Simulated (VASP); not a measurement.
Input of a VASP 6.6.1 run:

File INCAR:

```
SYSTEM = SnO2
  PREC = Accurate
  ENCUT = 520
  EDIFF = 1E-6
  ISMEAR = 0
  SIGMA = 0.05
  LREAL = .False.
  LASPH = .True.
  NELM = 60
  ALGO = Normal
  ISIF = 2
  LWAVE = .False.
  LCHARG = .False.
  GGA = CA
  NBANDS = 64
```

Contents of KPOINTS:

```
regular mesh
0
Gamma
  6 6 6
  0 0 0
```

File POSCAR:

```
SnO2
1.0
    3.1092000000      1.7950974570      4.1890333333
   -3.1092000000      1.7950974570      4.1890333333
    0.0000000000     -3.5901949139      4.1890333333
Sn O
4 8
Direct
    0.8645353782      0.8645353782      0.8645353782
    0.3648691645      0.3648691645      0.8648751974
    0.3648691645      0.8648751974      0.3648691645
    0.8648751974      0.3648691645      0.3648691645
    0.1199116729      0.6196051221      0.6196051221
    0.6196051221      0.1199116729      0.6196051221
    0.6196051221      0.6196051221      0.1199116729
    0.6099370359      0.6099370359      0.6099370359
    0.1198492242      0.1198492242      0.1198492242
    0.1096932183      0.1096932183      0.6100024814
    0.1096932183      0.6100024814      0.1096932183
    0.6100024814      0.1096932183      0.1096932183
```

Potentials or basis: VASP PAW LDA potentials, release 64 (Sn_d, O).

Launch:

```bash
$ cat potpaw_LDA.64/Sn_d/POTCAR potpaw_LDA.64/O/POTCAR > POTCAR
$ mpirun -np 1 vasp_std > vasp.out
```

Question: What does it give for the band gap on the k mesh?

Answer: 2.28 eV.

Question: Predict the pressure.

Answer: 13.7 GPa.

Question: Estimate the largest force.

Answer: 0.491 eV/Å.

Forces on the atoms (eV/Å):
```
Sn   0.000  0.000  0.003
Sn   0.000  0.001 -0.001
Sn   0.001  0.000 -0.001
Sn  -0.001  0.000 -0.001
O    0.002  0.001 -0.488
O   -0.002  0.001 -0.488
O    0.000 -0.002 -0.488
O    0.000  0.000  0.486
O    0.000  0.000 -0.491
O    0.000 -0.002  0.489
O   -0.002  0.001  0.489
O    0.002  0.001  0.489
```

Caveat: the stress differs along the axes, from 5 to 18 GPa; spin-orbit coupling is left out, which moves the levels of the heavy elements.

Run time: the LDA single point behind this (12 atoms in its input) took 7.1 min of wall time on one MPI rank of Intel Xeon 8481C. The host was shared with other jobs.
